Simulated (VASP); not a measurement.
Set up this calculation in VASP 6.6.1, as the native input.

| Item | Value |
| --- | --- |
| Task | relaxation of cell and atoms |
| Functional | PBE |
| Potentials or basis | VASP PAW PBE potentials, release 64 (Pt, Se) |
| Cutoff | 600 eV |
| k mesh | 4 × 4 × 6 |
| Occupations | gaussian, width 0.1 eV |
| Spin | no spin polarisation |
| Dipole correction | no |
| Further INCAR settings | ALGO = Normal; EDIFF = 1e-06; IBRION = 2; EDIFFG = -0.04; NSW = 90; ISIF = 3 |

The structure of PtSe2 lies in POSCAR:

```
PtSe2
1.0
    2.6924710928     -3.7823370136      0.0000000000
    2.6924710928      3.7823370136      0.0000000000
    0.0000000000      0.0000000000      3.6797401780
Pt Se
1 2
Direct
    0.0000000000      0.0000000000      0.4206393488
    0.5000000000      0.0000000000      0.6576675606
    0.0000000000      0.5000000000      0.6576675606
```

The cell was generated, and may not be a known phase.

The input as run:

INCAR

```
SYSTEM = PtSe2
ALGO     = Normal         ! electronic algorithm
EDIFF    = 1E-6           ! SCF threshold, eV
EDIFFG   = -0.04          ! ionic threshold
ENCUT    = 600            ! plane-wave cutoff, eV
GGA      = PE             ! functional
IBRION   = 2              ! ionic algorithm
ISIF     = 3              ! what is computed and relaxed
ISMEAR   = 0              ! smearing method
LASPH    = .True.         ! aspherical terms in the spheres
LCHARG   = .False.        ! write CHGCAR
LREAL    = .False.        ! projectors in reciprocal space
LWAVE    = .False.        ! write WAVECAR
NELM     = 60             ! most SCF steps
NSW      = 90             ! ionic steps
PREC     = Accurate       ! precision mode
SIGMA    = 0.1            ! smearing width, eV
```

KPOINTS

```
k-points
0
Gamma
  4 4 6
  0 0 0
```

Potentials or basis: VASP PAW PBE potentials, release 64 (Pt, Se).

Command:

```bash
$ cat potpaw_PBE.64/Pt/POTCAR potpaw_PBE.64/Se/POTCAR > POTCAR
$ mpirun -np 1 vasp_std > vasp.out
```

It gave:

```json
{
  "Relaxed volume": "25.02 Å³/atom",
  "Relaxed cell": "a = 4.584 Å, b = 4.584 Å, c = 3.744 Å, α = 90.00°, β = 90.00°, γ = 107.45°",
  "Space group after relaxing (to 0.1 Å)": "Cmm2 (No. 35)",
  "Energy gained by relaxing": "6.1 meV/atom",
  "Ionic steps": "11",
  "Pressure after relaxing": "0.0 GPa",
  "Largest force after relaxing": "0.018 eV/Å",
  "Band gap on the k mesh": "zero (bands 11 and 12 overlap by 0.84 eV)"
}
```

Caveat: spin-orbit coupling is left out, which moves the levels of the heavy elements.

Run time: 2.1 min on 1 thread of Intel(R) Xeon(R) 6975P-C (Granite Rapids) (shared host), peak memory 0.24 GiB.
